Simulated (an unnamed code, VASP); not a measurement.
CaS: VASP beside the unnamed code

INCAR

```
SYSTEM = CaS
ALGO = Normal
EDIFF = 1E-6
ENCUT = 500
GGA = RE
GGA_COMPAT = .FALSE.
ISIF = 2
ISMEAR = 0
IVDW = 12
LASPH = .TRUE.
LCHARG = .TRUE.
LELF = .TRUE.
LREAL = .FALSE.
LVHAR = .TRUE.
LWAVE = .FALSE.
NBANDS = 15
NELM = 120
PREC = Accurate
SIGMA = 0.05
```

Contents of KPOINTS:

```
k-points
0
G
  8 8 8
  0 0 0
```

The input POSCAR:

```
CaS
1.0
    0.0000000000      2.8430000000      2.8430000000
    2.8430000000      0.0000000000      2.8430000000
    2.8430000000      2.8430000000      0.0000000000
Ca S
1 1
Direct
    0.0000000000      0.0000000000      0.0000000000
    0.5000000000      0.5000000000      0.5000000000
```

input.yaml

```yaml
crystal:
  lattice:
    - [0.0, 2.843, 2.843]
    - [2.843, 0.0, 2.843]
    - [2.843, 2.843, 0.0]
  atoms:
    - { symbol: Ca, position: [0.0, 0.0, 0.0] }
    - { symbol: S, position: [0.5, 0.5, 0.5] }
hamiltonian:
  xc: revpbe
  pseudopotentials: { kind: paw }
  dispersion: d3bj
kpoints:
  mp_grid: { grid: [8, 8, 8] }
  band_path:
    path:
      - [[0.0, 0.0, 0.0], [0.5, 0.0, 0.5], [0.5, 0.25, 0.75], [0.375, 0.375, 0.75], [0.0, 0.0, 0.0], [0.5, 0.5, 0.5], [0.625, 0.25, 0.625], [0.5, 0.25, 0.75], [0.5, 0.5, 0.5], [0.375, 0.375, 0.75]]
      - [[0.625, 0.25, 0.625], [0.5, 0.0, 0.5]]
    npoints: 14
scf:
  occupations: { method: gaussian, width: 0.05 }
  n_extra_bands: 6
output:
  forces: true
  stress: true
  eigenvalues: true
  fatbands: false
  write_density: true
  write_potential: true
  elf: true
  volumetric_format: npy
```

Alike in both runs: functional revPBE; dispersion D3(BJ); k mesh 8 × 8 × 8; occupations gaussian, width 0.05 eV; no spin polarisation.

|  | VASP | unnamed code |
| --- | --- | --- |
| version | VASP 6.6.1 | unnamed code |
| potentials or method | VASP PAW PBE potentials, release 64 (Ca_sv, S) | unnamed-code PAW |
| plane-wave cutoff (eV) | 500 | 420 |
| valence electrons in the cell | 16 | 16 |
| task | single point | band structure |

VASP gave:

```
gap on the k mesh at the Fermi level (eV) : 2.44
least direct gap on the mesh (eV)         : 3.24
pressure (GPa)                            : -2.0
```

Estimate the unnamed code's values.

gap on the k mesh at the Fermi level (eV): 2.45; least direct gap on the mesh (eV): 3.25; pressure (GPa): -2.1.

VASP's potentials were made for PBE, not for revPBE.

Run times:

- unnamed code: 2.7 s of wall time on 1 thread of an Intel Xeon at 2.3 GHz, started by `dft run input.yaml --threads 1 --pin off --max-ram 3584MiB --backend cpu --events-out ev --progress --plain --runs-dir out`.

Each time is that of a single run on a shared host, so it is rough. A run may also have computed things that aren't shown. The unnamed code was a development build. These times show the scale of the cost.
